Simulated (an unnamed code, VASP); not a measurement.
# One calculation of In2GaN3, two programs

```xyz
6
Lattice="-1.7194 1.7194 7.3739 1.7194 -1.7194 7.3739 1.7194 1.7194 -7.3739" Properties=species:S:1:pos:R:3 pbc="T T T"
Ga    0.0000    0.0000    0.0000
N     1.7194    0.0000    6.3305
N     0.0000    1.7194    3.6870
N     1.7194    0.0000    1.0434
In    0.0000    0.0000    5.0041
In    0.0000    0.0000    9.7437
```

Alike in both runs: task single point; functional PBE; k mesh 8 × 8 × 8; occupations fermi-dirac, width 0.02 eV; no spin polarisation.

|  | VASP | unnamed code |
| --- | --- | --- |
| version | VASP 6.6.1 | unnamed code |
| potentials or method | VASP PAW PBE potentials, release 64 (Ga_d, N, In_d) | plane waves, PAW |
| plane-wave cutoff (eV) | 520 | 420 |
| valence electrons in the cell | 54 | 54 |

The unnamed code gave:

| Item | Value |
| --- | --- |
| pressure (GPa) | 0.0 |

Problem. Which values does VASP return?

Solution. Pressure (GPa): 0.2.

With one functional, cell and mesh, what is left measures potentials, basis and numerics.

Cost of the runs:

|  | VASP | unnamed code |
| --- | --- | --- |
| wall time | not given | 6.1 s |
| run on | 1 core | 2 threads |
| processor | Intel Xeon 6975P-C (Granite Rapids) | Arm Neoverse V2 |
| launch command | `mpirun -np 1 vasp_std > vasp.out` | `dft run input.yaml --threads 2 --pin off --max-ram 3686MiB --backend cpu --events-out ev --progress --plain --runs-dir out` |

Each run was timed once on a shared host, so it is rough. A run may also have computed things that aren't shown. The unnamed code was a development build. These times show the scale of the cost.
